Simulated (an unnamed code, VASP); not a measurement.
## One calculation of CsAs3Pd4, two programs

INCAR

```
SYSTEM = CsAs3Pd4
PREC = Accurate ; ENCUT = 520
EDIFF = 1E-6 ; ISMEAR = 1
SIGMA = 0.017 ; LREAL = .FALSE.
LASPH = .TRUE. ; NELM = 150
ALGO = Normal ; ISIF = 2
LWAVE = .FALSE. ; LCHARG = .FALSE.
LNONCOLLINEAR = .TRUE. ; MAGMOM = 0 0 0 0 0 0 0 0 0 0 0 0 0 0 0 0 0 0 0 0 0 0 0 0
LORBIT = 11 ; LSORBIT = .TRUE.
GGA_COMPAT = .FALSE. ; LORBMOM = .TRUE.
LMAXMIX = 4 ; GGA = RP
NBANDS = 82
```

File KPOINTS:

```
regular mesh
0
G
  4 4 2
  0 0 0
```

The input POSCAR:

```
CsAs3Pd4
1.0
    4.1382470000      0.0000000000      0.0000000000
    0.0000000000      4.1382470000      0.0000000000
    0.0000000000      0.0000000000      9.9220440000
Cs Pd As
1 4 3
Direct
    0.0000000000      0.0000000000      0.5000000000
    0.0000000000      0.5000000000      0.1632300000
    0.5000000000      0.0000000000      0.1632300000
    0.0000000000      0.5000000000      0.8367700000
    0.5000000000      0.0000000000      0.8367700000
    0.5000000000      0.5000000000      0.3015000000
    0.5000000000      0.5000000000      0.6985000000
    0.0000000000      0.0000000000      0.0000000000
```

Input for the unnamed code:

```yaml
crystal:
  lattice:
    - [4.138247, 0.0, 0.0]
    - [0.0, 4.138247, 0.0]
    - [0.0, 0.0, 9.922044]
  atoms:
    - { symbol: Cs, position: [0.0, 0.0, 0.5] }
    - { symbol: Pd, position: [0.0, 0.5, 0.16323] }
    - { symbol: Pd, position: [0.5, 0.0, 0.16323] }
    - { symbol: Pd, position: [0.0, 0.5, 0.83677] }
    - { symbol: Pd, position: [0.5, 0.0, 0.83677] }
    - { symbol: As, position: [0.5, 0.5, 0.3015] }
    - { symbol: As, position: [0.5, 0.5, 0.6985] }
    - { symbol: As, position: [0.0, 0.0, 0.0] }
  symmetry: { tolerance: 0.0003 }
kpoints:
  mp_grid: { grid: [4, 4, 2], shift: [0, 0, 0] }
magnetization:
  noncollinear: true
  spin_orbit: true
scf:
  occupations: { method: cold, width: 0.017 }
hamiltonian:
  pseudopotentials: { kind: paw_fr }
  xc: rpbe
basis:
  ecutwfc: 420
output:
  forces: true
  stress: true
  eigenvalues: true
```

Alike in both runs: task single point; functional RPBE; k mesh 4 × 4 × 2; non-collinear spin, spin-orbit coupling.

```csv
,VASP,unnamed code
version,VASP 6.6.1,unnamed code
potentials or method,"VASP PAW PBE potentials, release 64 (Cs_sv, Pd, As)",PAW plane waves
plane-wave cutoff (eV),520,420
occupations,"methfessel-paxton of order 1, width 0.017 eV","cold, width 0.017 eV"
valence electrons in the cell,64,126
```

The unnamed code gave:

```
pressure (GPa)                                                : 4.5
traceless stress, the component that is largest in VASP (GPa) : 0.13
rms of the force components (eV/Å)                            : 0.203
```

Which values does VASP return?

Pressure (GPa): 4.6; traceless stress, the component that is largest in VASP (GPa): 0.13; rms of the force components (eV/Å): 0.204.

VASP's potentials were made for PBE, not for RPBE. Atom by atom the forces differ by 0.001 eV/Å (rms over components). VASP's potentials hold 64 valence electrons a cell and the unnamed code's 126, so a difference there can come from the potentials and not from the codes.

The k mesh is coarse, so the values compare programs but aren't converged.

Cost of the runs:

- unnamed code: 87 s of wall time on 1 thread of an Arm Neoverse V2, started by `dft run input.yaml --threads 1 --pin off --max-ram 2560MiB --backend cpu --events-out ev --progress --plain --runs-dir out`.

Each run was timed once on a shared host, so it is rough. A run may also have computed things that aren't shown. The unnamed code was a development build. These times show the scale of the cost.
